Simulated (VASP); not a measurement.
Here is a VASP 6.6.1 calculation.

The input INCAR:

```
PREC     = Accurate       # precision mode
ENCUT    = 600            # plane-wave cutoff, eV
EDIFF    = 1E-6           # SCF threshold, eV
ISMEAR   = 0              # smearing method
SIGMA    = 0.1            # smearing width, eV
LREAL    = False          # projectors in reciprocal space
LASPH    = True           # aspherical terms in the spheres
NELM     = 120            # most SCF steps
ALGO     = Normal         # electronic algorithm
ISIF     = 2              # what is computed and relaxed
LWAVE    = False          # write WAVECAR
LCHARG   = False          # write CHGCAR
GGA      = PE             # functional
NBANDS   = 20             # bands
GGA_COMPAT= False
```

KPOINTS

```
Automatic mesh
0
Gamma
  4 4 4
```

The input POSCAR:

```
Al2SiF2
1.0
    3.8653701424      0.0000000000      0.0000000000
    0.0000000000      5.3012081991      0.0000000000
    0.0000000000      0.0000000000      5.7484500889
Al Si F
2 1 2
Direct
    0.5000000000      0.5000000000      0.2504541522
    0.5000000000      0.5000000000      0.7495458478
    0.0000000000      0.5000000000      0.5000000000
    0.5000000000      0.7216372364      0.0000000000
    0.5000000000      0.2783627636      0.0000000000
```

Potentials or basis: VASP PAW PBE potentials, release 64 (Al, Si, F).

Launch:

```sh
$ cat potpaw_PBE.64/Al/POTCAR potpaw_PBE.64/Si/POTCAR potpaw_PBE.64/F/POTCAR > POTCAR
$ mpirun -np 1 vasp_std > vasp.out
```

(1) Predict the band gap on the k mesh.

(2) Estimate the largest force.

(3) Predict the pressure.

## Answers

(1) zero (bands 12 and 13 overlap by 0.50 eV).

(2) 0.226 eV/Å.

(3) 0.8 GPa.

Caveat: the k points lie up to 0.41 Å⁻¹ apart; semilocal functionals underestimate gaps, and a narrow one can read as zero.

Timing: the PBE single point behind this (5 atoms in its input) needed 52 s (wall time) on one MPI rank of Intel Xeon 8481C. The host was shared, so the time is rough.
